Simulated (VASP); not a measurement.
Set up this calculation in VASP 6.6.1, as the native input.

```yaml
Task: single point
Functional: PBEsol
Potentials_or_basis: VASP PAW PBE potentials, release 64 (Mg, S)
Cutoff: 600 eV
k_mesh: 8 × 8 × 8
Occupations: gaussian, width 0.02 eV
Spin: no spin polarisation
Dipole_correction: no
Further_INCAR_settings: ALGO = Normal; EDIFF = 1e-06; NBANDS = 11
```

The structure of MgS lies in POSCAR:

```
MgS
1.0
    0.0000000000      2.8257734639      2.8257734639
    2.8257734639      0.0000000000      2.8257734639
    2.8257734639      2.8257734639      0.0000000000
Mg S
1 1
Direct
    0.0000000000      0.0000000000      0.0000000000
    0.2500000000      0.2500000000      0.2500000000
```

One way to write it, as run:

INCAR

```
SYSTEM = MgS
PREC = Accurate
ENCUT = 600
EDIFF = 1E-6
ISMEAR = 0
SIGMA = 0.02
LREAL = .FALSE.
LASPH = .TRUE.
NELM = 120
ALGO = Normal
ISIF = 2
LWAVE = .FALSE.
LCHARG = .FALSE.
GGA = PS
NBANDS = 11
GGA_COMPAT = .FALSE.
```

KPOINTS

```
Automatic mesh
0
G
  8 8 8
  0 0 0
```

Potentials or basis: VASP PAW PBE potentials, release 64 (Mg, S).

Launch:

```bash
$ cat potpaw_PBE.64/Mg/POTCAR potpaw_PBE.64/S/POTCAR > POTCAR
$ mpirun -np 1 vasp_std > vasp.out
```

It gave:

```yaml
Pressure: -0.1 GPa
Band_gap_on_the_k_mesh: 3.32 eV
```

Caveat: the PAW data sets were made with another functional, which shifts forces and pressure a little.

Run time: 12 s on 1 thread of Intel(R) Xeon(R) 6975P-C (Granite Rapids), with other jobs on the host, peak memory 0.17 GiB.
